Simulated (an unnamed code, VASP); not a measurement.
# Two plane-wave programs on Al2Cu

POSCAR

```
Al2Cu
1.0
    4.1051820000      0.0000000000      0.0000000000
    0.0000000000      4.1051820000      0.0000000000
    0.0000000000      0.0000000000      2.8913130000
Al Cu
2 1
Direct
    0.5000000000      0.0000000000      0.5000000000
    0.0000000000      0.5000000000      0.5000000000
    0.0000000000      0.0000000000      0.0000000000
```

The input INCAR.step1:

```
  PREC = Accurate
  ENCUT = 600
  ISMEAR = 0
  SIGMA = 0.1
  LREAL = False
  LASPH = True
  NELM = 80
  GGA = PE
  ALGO = Normal
  EDIFF = 1E-4
  LWAVE = True
  LCHARG = False
```

INCAR.step2

```
  PREC = Accurate
  ENCUT = 600
  EDIFF = 1E-7
  ISMEAR = 0
  SIGMA = 0.1
  LREAL = False
  LASPH = True
  NELM = 80
  ALGO = Normal
  ISIF = 3
  LWAVE = False
  LCHARG = False
  METAGGA = R2SCAN
  LMIXTAU = True
  IBRION = 2
  NSW = 100
  EDIFFG = -0.002
  ISTART = 1
```

Contents of KPOINTS:

```
regular mesh
0
Gamma
  10 10 14
```

Input for the unnamed code:

```yaml
crystal:
  lattice:
    - [4.105182, 0.0, 0.0]
    - [0.0, 4.105182, 0.0]
    - [0.0, 0.0, 2.891313]
  atoms:
    - { symbol: Al, position: [0.5, 0.0, 0.5] }
    - { symbol: Al, position: [0.0, 0.5, 0.5] }
    - { symbol: Cu, position: [0.0, 0.0, 0.0] }
basis:
  ecutwfc: 500
kpoints:
  mp_grid: { grid: [10, 10, 14] }
hamiltonian:
  xc: r2scan
  pseudopotentials: { kind: paw, paw: { folder: soft_1 } }
scf:
  occupations: { method: gaussian, width: 0.1 }
output:
  forces: true
  stress: true
  eigenvalues: true
relax:
  adjacent_minimum: "off"
  f_tol: 0.002
  max_steps: 80
  cell: { stress_tol: 0.02 }
```

Alike in both runs: task relaxation of cell and atoms; functional r2SCAN; k mesh 10 × 10 × 14; occupations gaussian, width 0.1 eV; no spin polarisation.

|  | VASP | unnamed code |
| --- | --- | --- |
| version | VASP 6.6.1 | unnamed code |
| potentials or method | VASP PAW PBE potentials, release 64 (Al, Cu) | scalar-relativistic, plane waves, PAW |
| plane-wave cutoff (eV) | 600 | 500 |
| valence electrons in the cell | 17 | 25 |

The unnamed code gave:

| Item | Value |
| --- | --- |
| gap on the k mesh at the Fermi level, each at its own relaxed structure (eV) | none |
| relaxed volume (Å³/atom) | 15.89 |
| relaxed length of the cell vector where the two differ most in proportion (Å) | 4.089 |

Problem. Which values does VASP return?

Solution. gap on the k mesh at the Fermi level, each at its own relaxed structure (eV): none; relaxed volume (Å³/atom): 15.87; relaxed length of the cell vector where the two differ most in proportion (Å): 4.087.

VASP's potentials were made for PBE, not for r2SCAN. A gap of «none» marks a metal or a gap that the smearing closes. VASP's potentials hold 17 valence electrons a cell and the unnamed code's 25, so a difference there can come from the potentials and not from the codes.

Time and hardware:

|  | unnamed code | VASP |
| --- | --- | --- |
| wall time | 25 s | not given |
| run on | 2 threads | 1 core |
| processor | Intel Xeon 6975P-C (Granite Rapids) | Intel Xeon 6975P-C (Granite Rapids) |
| launch command | `dft run input.yaml --threads 2 --pin off --max-ram 5120MiB --backend cpu --events-out ev --progress --plain --runs-dir out` | `mpirun -np 1 vasp_std > vasp.out` |

Each time is that of a single run on a host shared with other jobs, which can slow it. The unnamed code's time covers its whole relaxation, of 5 steps. The unnamed code was a development build. These times show the scale of the cost.
